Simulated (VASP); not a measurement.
Wanted: the native input for a VASP 6.6.1 run.

```
Task                   : single point
Functional             : PBE
Potentials or basis    : VASP PAW PBE potentials, release 64 (Mn_pv)
Cutoff                 : 520 eV
k mesh                 : 19 × 19 × 19
Occupations            : fermi-dirac, width 0.0612256 eV
Spin                   : no spin polarisation
Dipole correction      : no
Further INCAR settings : ALGO = Normal; EDIFF = 1e-06; NBANDS = 20
```

The structure of Mn lies in POSCAR:

```
Mn
1.0
    0.0000000000      2.4593933276      2.4593933276
    2.4593933276      0.0000000000      2.4593933276
    2.4593933276      2.4593933276      0.0000000000
Mn
2
Direct
    0.0000000000      0.0000000000      0.0000000000
    0.2500000000      0.2500000000      0.2500000000
```

This isn't the form of Mn at room conditions, which is a 58-atom cubic cell.

These files were run (other wordings do the same):

INCAR

```
PREC = Accurate
ENCUT = 520
EDIFF = 1E-6
ISMEAR = -1
SIGMA = 0.06122561905347299
LREAL = F
LASPH = T
NELM = 100
ALGO = Normal
ISIF = 2
LWAVE = F
LCHARG = F
GGA = PE
NBANDS = 20
```

KPOINTS

```
Automatic mesh
0
Gamma
  19 19 19
```

Potentials or basis: VASP PAW PBE potentials, release 64 (Mn_pv).

The run is started by

```bash
$ cat potpaw_PBE.64/Mn_pv/POTCAR > POTCAR
$ mpirun -np 1 vasp_std > vasp.out
```

It gave:

```json
{
  "Pressure": "3.6 GPa",
  "Band gap on the k mesh": "zero (bands 13 and 14 overlap by 0.64 eV)"
}
```

Caveat: the cell stands under pressure; the run has no spin polarisation.

Wall time 45 s on 1 thread of Intel(R) Xeon(R) 6975P-C (Granite Rapids), on a shared host, peak memory 0.23 GiB.
